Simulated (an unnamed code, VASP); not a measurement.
**YbBi: VASP beside the unnamed code**

```
Yb Bi
1.0
     3.92450    0.00000    0.00000
     0.00000    3.92450    0.00000
     0.00000    0.00000    3.92450
Yb Bi
1 1
Cartesian
  0.0000 0.0000 0.0000
  1.9622 1.9622 1.9622
```

Alike in both runs: task single point; functional PBE; k mesh 8 × 8 × 8; occupations gaussian, width 0.05 eV; collinear spin; Hubbard terms Yb f U = 6.0 eV.

```csv
,VASP,unnamed code
version,VASP 6.6.1,unnamed code
potentials or method,"VASP PAW PBE potentials, release 64 (Yb, Bi_d)","scalar-relativistic, plane waves, PAW"
plane-wave cutoff (eV),520,420
valence electrons in the cell,39,39
```

|  | VASP | unnamed code | unnamed code less VASP |
| --- | --- | --- | --- |
| gap on the k mesh at the Fermi level (eV) | none | none | - |
| pressure (GPa) | 1.4 | 1.7 | +0.27 |

The programs project onto different local orbitals, so the same U acts differently, and such runs can settle in different states. A gap of «none» marks a metal or a gap that the smearing closes. The unnamed code's warnings: filled band counts differ across k points, seeded moment not kept.

Neither program's run includes spin-orbit coupling.

Cost of the runs:

|  | VASP | unnamed code |
| --- | --- | --- |
| wall time | not given | 8.2 s |
| run on | 1 core | 2 threads |
| processor | Intel Xeon 6975P-C (Granite Rapids) | Arm Neoverse V1 |
| launch command | `mpirun -np 1 vasp_std > vasp.out` | `dft run input.yaml --threads 2 --pin off --max-ram 2662MiB --backend cpu --events-out ev --progress --plain --runs-dir out` |

Each run was timed once on a shared host, so it is rough. A time includes anything else that the run computed. The unnamed code was a development build. These times show the scale of the cost.
